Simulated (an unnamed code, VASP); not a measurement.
## In3Se in VASP and in the unnamed code

```xyz
4
Lattice="4.8038 0.0000 0.0000 0.0000 4.8038 0.0000 0.0000 0.0000 4.8038" Properties=species:S:1:pos:R:3 pbc="T T T"
In    0.0000    2.4019    2.4019
In    2.4019    0.0000    2.4019
In    2.4019    2.4019    0.0000
Se    0.0000    0.0000    0.0000
```

Alike in both runs: task single point; functional HSE06; k mesh 4 × 4 × 4; occupations gaussian, width 0.1 eV; no spin polarisation.

```csv
,VASP,unnamed code
version,VASP 6.6.1,unnamed code
potentials or method,"VASP PAW PBE potentials, release 64 (In_d, Se)","scalar-relativistic, plane waves, PAW"
plane-wave cutoff (eV),520,420
valence electrons in the cell,45,55
```

VASP gave:

- gap on the k mesh at the Fermi level (eV): none
- pressure (GPa): -1.0

Task: Which values does the unnamed code return?

Result: gap on the k mesh at the Fermi level (eV): none; pressure (GPa): -0.9.

A gap of «none» marks a metal or a gap that the smearing closes. VASP's potentials hold 45 valence electrons a cell and the unnamed code's 55, so a difference there can come from the potentials and not from the codes. The unnamed code's warnings: filled band counts differ across k points, stress exchange threshold loose, stress scf threshold loose.

How long it took:

|  | VASP | unnamed code |
| --- | --- | --- |
| wall time | not given | 197 s |
| run on | 2 cores (one MPI rank each) | 1 thread |
| processor | Intel Xeon Platinum 8375C (Ice Lake) | Intel Xeon at 2.5 GHz (Skylake/Cascade Lake) |
| launch command | `mpirun -np 2 vasp_std > vasp.out` | `dft run input.yaml --threads 1 --pin off --max-ram 2560MiB --backend cpu --events-out ev --progress --plain --runs-dir out` |

Each run was timed once on a host shared with other jobs, which can slow it. A run may also have computed things that aren't shown. The unnamed code was a development build. These times show the scale of the cost.
